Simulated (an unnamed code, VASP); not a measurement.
One calculation of TaS2, two programs

The input INCAR:

```
PREC = Accurate ; ENCUT = 400
EDIFF = 1E-6 ; ISMEAR = 0
SIGMA = 0.04 ; LREAL = F
LASPH = T ; NELM = 120
ALGO = Normal ; ISIF = 2
LWAVE = F ; LCHARG = T
LDIPOL = T ; IDIPOL = 3
DIPOL = 0.5 0.5 0.360 ; GGA = PE
IVDW = 12 ; LELF = T
LVHAR = T ; LVACPOTAV = T
NBANDS = 18 ; GGA_COMPAT = F
NELMDL = -8
```

Contents of KPOINTS:

```
regular mesh
0
Gamma
  12 12 1
```

The input POSCAR:

```
TaS2
1.0
    3.2603121210      0.0000000000      0.0000000000
   -1.6301560605      2.8235131210      0.0000000000
    0.0000000000      0.0000000000     25.9000000000
S Ta
2 1
Direct
    0.6666666667      0.3333333333      0.2985361148
    0.6666666667      0.3333333333      0.4206821880
    0.3333333333      0.6666666667      0.3597193418
```

Input for the unnamed code:

```yaml
crystal:
  lattice:
    - [3.260312121, 0.0, 0.0]
    - [-1.6301560605, 2.823513121, 0.0]
    - [0.0, 0.0, 25.9]
  atoms:
    - { symbol: S, position: [0.6666666667, 0.3333333333, 0.2985361148] }
    - { symbol: Ta, position: [0.3333333333, 0.6666666667, 0.3597193418] }
    - { symbol: S, position: [0.6666666667, 0.3333333333, 0.420682188] }
basis:
  ecutwfc: 420
kpoints:
  mp_grid: { grid: [12, 12, 1] }
hamiltonian:
  xc: pbe
  dispersion: d3bj
  pseudopotentials: { kind: paw, paw: { folder: soft_1 } }
scf:
  occupations: { method: gaussian, width: 0.04 }
  n_extra_bands: 7
  max_iter: 160
output:
  forces: true
  eigenvalues: true
  write_density: true
  write_potential: true
  elf: true
  volumetric_format: npy
efield:
  axis: 3
  dipole_correction: true
```

Alike in both runs: task single point; functional PBE; dispersion D3(BJ); k mesh 12 × 12 × 1; occupations gaussian, width 0.04 eV; no spin polarisation.

|  | VASP | unnamed code |
| --- | --- | --- |
| version | VASP 6.6.1 | unnamed code |
| potentials or method | VASP PAW PBE potentials, release 64 (S, Ta_pv), cutoff 400 eV | scalar-relativistic, plane waves, PAW |
| valence electrons in the cell | 23 | 25 |

The unnamed code gave:

```
gap on the k mesh at the Fermi level (eV) : none
rms of the force components (eV/Å)        : 0.033
```

Estimate VASP's values.

gap on the k mesh at the Fermi level (eV): none; rms of the force components (eV/Å): 0.035.

A gap of «none» marks a metal or a gap that the smearing closes. VASP's potentials hold 23 valence electrons a cell and the unnamed code's 25, so a difference there can come from the potentials and not from the codes. The unnamed code's warnings: xc potential rough in thin density.

Spin-orbit coupling is off throughout.

Run times:

|  | unnamed code | VASP |
| --- | --- | --- |
| wall time | 6.5 s | not given |
| run on | 2 threads | 1 core |
| processor | Intel Xeon Platinum 8488C (Sapphire Rapids) | Intel Xeon Platinum 8259CL (Skylake/Cascade Lake) |
| launch command | `dft run input.yaml --threads 2 --pin off --max-ram 5120MiB --backend cpu --events-out ev --progress --plain --runs-dir out` | `mpirun -np 1 vasp_std > vasp.out` |

Each run was timed once on a shared host, so it is rough. A run may also have computed things that aren't shown. The unnamed code was a development build.
